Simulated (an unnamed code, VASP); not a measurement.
## One calculation of SnO, two programs

File POSCAR:

```
SnO
1.0
    3.7986000000      0.0000000000      0.0000000000
    0.0000000000      3.7986000000      0.0000000000
    0.0000000000      0.0000000000      4.8408000000
Sn O
2 2
Direct
    0.5000000000      0.0000000000      0.2369000000
    0.0000000000      0.5000000000      0.7631000000
    0.0000000000      0.0000000000      0.0000000000
    0.5000000000      0.5000000000      0.0000000000
```

File INCAR.step1:

```
PREC = Accurate
ENCUT = 600
ISMEAR = 0
SIGMA = 0.02
LREAL = F
LASPH = T
NELM = 100
GGA = PE
ALGO = Normal
EDIFF = 1E-4
LWAVE = T
LCHARG = F
KPAR = 4
```

INCAR.step2

```
PREC = Accurate
ENCUT = 600
EDIFF = 1E-7
ISMEAR = 0
SIGMA = 0.02
LREAL = F
LASPH = T
NELM = 100
ALGO = Normal
ISIF = 3
LWAVE = F
LCHARG = F
METAGGA = R2SCAN
LMIXTAU = T
IBRION = 2
NSW = 80
EDIFFG = -0.003
ISTART = 1
KPAR = 4
```

File KPOINTS:

```
Automatic mesh
0
Gamma
  10 10 8
```

Input for the unnamed code:

```yaml
crystal:
  lattice:
    - [3.7986, 0.0, 0.0]
    - [0.0, 3.7986, 0.0]
    - [0.0, 0.0, 4.8408]
  atoms:
    - { symbol: Sn, position: [0.5, 0.0, 0.2369] }
    - { symbol: Sn, position: [0.0, 0.5, 0.7631] }
    - { symbol: O, position: [0.0, 0.0, 0.0] }
    - { symbol: O, position: [0.5, 0.5, 0.0] }
scf:
  occupations: { method: gaussian, width: 0.02 }
output:
  forces: true
  stress: true
hamiltonian:
  xc: r2scan
kpoints:
  mp_grid: { grid: [10, 10, 8] }
relax:
  f_tol: 0.003
  cell: { stress_tol: 0.02 }
```

Alike in both runs: task relaxation of cell and atoms; functional r2SCAN; k mesh 10 × 10 × 8; occupations gaussian, width 0.02 eV; no spin polarisation.

|  | VASP | unnamed code |
| --- | --- | --- |
| version | VASP 6.6.1 | unnamed code |
| potentials or method | VASP PAW PBE potentials, release 64 (Sn_d, O) | scalar-relativistic, plane waves, PAW |
| plane-wave cutoff (eV) | 600 | 500 |
| valence electrons in the cell | 40 | 40 |

The unnamed code gave:

```
relaxed volume (Å³/atom)                                                      : 17.90
relaxed length of the cell vector where the two differ most in proportion (Å) : 4.938
```

Question: What did VASP give for the same quantities?

Answer: Relaxed volume (Å³/atom): 17.81; relaxed length of the cell vector where the two differ most in proportion (Å): 4.901.

VASP's potentials were made for PBE, not for r2SCAN.

Run times:

- unnamed code: 65 s of wall time on 4 threads of an Arm Neoverse N1, started by `dft run input.yaml --threads 4 --pin off --max-ram 8192MiB --backend cpu --events-out ev --progress --plain --runs-dir out`.

Each time is that of a single run on a shared host, so it is rough. The unnamed code's time covers its whole relaxation, of 7 steps. The unnamed code was a development build.
